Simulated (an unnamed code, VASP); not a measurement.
**Two plane-wave programs on AlN**

The input INCAR:

```
PREC = Accurate ; ENCUT = 520
EDIFF = 1E-6 ; ISMEAR = 0
SIGMA = 0.05 ; LREAL = False
LASPH = True ; NELM = 120
ALGO = Normal ; ISIF = 2
LWAVE = False ; LCHARG = True
LDIPOL = True ; IDIPOL = 3
DIPOL = 0.5 0.5 0.372 ; GGA = PE
IVDW = 12 ; LELF = True
LVHAR = True ; LVACPOTAV = True
NBANDS = 16 ; GGA_COMPAT = False
NELMDL = -8
```

Contents of KPOINTS:

```
Automatic mesh
0
Gamma
  9 9 1
```

The input POSCAR:

```
AlN
1.0
    3.1210849907      0.0000000000      0.0000000000
   -1.5605424954      2.7029388893      0.0000000000
    0.0000000000      0.0000000000     17.5000000000
Al N
2 2
Direct
    0.3333333333      0.6666666667      0.2571428571
    1.1111111111     -0.1111111111      0.4868571429
    0.6666666667      0.3333333333      0.2571428571
    0.7777777778      0.2222222222      0.4868571429
```

Input for the unnamed code:

```yaml
crystal:
  lattice:
    - [3.1210849907, 0.0, 0.0]
    - [-1.5605424954, 2.7029388893, 0.0]
    - [0.0, 0.0, 17.5]
  atoms:
    - { symbol: Al, position: [0.3333333333, 0.6666666667, 0.2571428571] }
    - { symbol: "N", position: [0.6666666667, 0.3333333333, 0.2571428571] }
    - { symbol: Al, position: [1.1111111111, -0.1111111111, 0.4868571429] }
    - { symbol: "N", position: [0.7777777778, 0.2222222222, 0.4868571429] }
basis:
  ecutwfc: 420
kpoints:
  mp_grid: { grid: [9, 9, 1] }
hamiltonian:
  xc: pbe
  pseudopotentials: { kind: paw, paw: { folder: soft_1 } }
  dispersion: d3bj
scf:
  occupations: { method: gaussian, width: 0.05 }
output:
  forces: true
  eigenvalues: true
efield:
  axis: 3
  dipole_correction: true
  ramp_width: 0.04
```

Alike in both runs: task single point; functional PBE; dispersion D3(BJ); k mesh 9 × 9 × 1; occupations gaussian, width 0.05 eV; no spin polarisation.

```csv
,VASP,unnamed code
version,VASP 6.6.1,unnamed code
potentials or method,"VASP PAW PBE potentials, release 64 (Al, N), cutoff 520 eV","scalar-relativistic, plane waves, PAW"
valence electrons in the cell,16,16
```

|  | VASP | unnamed code | unnamed code less VASP |
| --- | --- | --- | --- |
| gap on the k mesh at the Fermi level (eV) | 2.40 | 2.40 | -0.001 |
| least direct gap on the mesh (eV) | 3.23 | 3.22 | -0.004 |
| rms of the force components (eV/Å) | 0.037 | 0.037 | 0.0000 |

Cost of the runs:

- unnamed code: 6.9 s of wall time on 1 thread of an Intel Xeon Platinum 8259CL (Skylake/Cascade Lake), started by `dft run input.yaml --threads 1 --pin off --max-ram 3072MiB --backend cpu --events-out ev --progress --plain --runs-dir out`.

Each run was timed once on a host shared with other jobs, which can slow it. A run may also have computed things that aren't shown. The unnamed code was a development build.
